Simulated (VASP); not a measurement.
**CoO: single point with PBE**

The system is CoO.

```
Co O
1.0
     1.54534    0.89220    2.36745
    -1.54534    0.89220    2.36745
     0.00000   -1.78441    2.36745
Co O
1 1
Direct
  0.00000 0.00000 0.00000
  0.50000 0.50000 0.50000
```

This cell differs from its parent crystal: strain +0.000 along x and y, +0.030 along z.

```
Program             : VASP 6.6.1
Task                : single point
Functional          : PBE
Potentials or basis : VASP PAW PBE potentials, release 64 (Co, O)
Cutoff              : 520 eV
k mesh              : 24 × 24 × 24
Occupations         : gaussian, width 0.15 eV
Spin                : collinear spin, ferromagnetic start
Starting moments    : [2.7, 0.34] μB
```

```
Pressure                                              : -4.8 GPa
Net moment                                            : 2.91 μB per cell
Site moments                                          : Co +2.56; O +0.30 μB
Valence electrons inside the program's atomic spheres : Co 7.77; O 4.97
```

Levels at points of the mesh, in eV from the Fermi level:
Spin up:
| k point | band 7 | band 8 | band 9 | band 10 | band 11 | band 12 |
| --- | --- | --- | --- | --- | --- | --- |
| (0.00, 0.00, 0.00) | -3.10 | -2.82 | -2.77 | 0.96 | 16.77 | 17.51 |
| (0.50, 0.00, 0.00) | -1.83 | 0.02 | 0.11 | 5.18 | 9.00 | 13.30 |
| (0.50, 0.50, 0.00) | -2.44 | -2.09 | -2.03 | 5.80 | 9.72 | 11.72 |
| (0.50, 0.50, 0.50) | -1.59 | 0.15 | 0.15 | 4.74 | 9.96 | 12.50 |
Spin down:
```tsv
k point	band 4	band 5	band 6	band 7	band 8	band 9
(0.00, 0.00, 0.00)	-2.18	-1.14	-1.14	-0.95	0.10	0.10
(0.50, 0.00, 0.00)	-4.19	-0.25	-0.20	0.28	2.57	2.70
(0.50, 0.50, 0.00)	-3.44	-2.15	0.09	0.13	0.58	0.96
(0.50, 0.50, 0.50)	-4.76	0.01	0.01	0.26	2.75	2.75
```

Run time: 5.9 min on 1 thread of Intel(R) Xeon(R) 6975P-C (Granite Rapids) (shared host), peak memory 0.71 GiB.

Caveat: the cell differs from its parent crystal (strain +0.000 along x and y, +0.030 along z); the cell stands under tension; a cell with one magnetic atom can't hold antiferromagnetic order, which such compounds often take; semilocal functionals often make such compounds metallic where correlation or magnetic order opens a gap, which also shifts bond lengths.
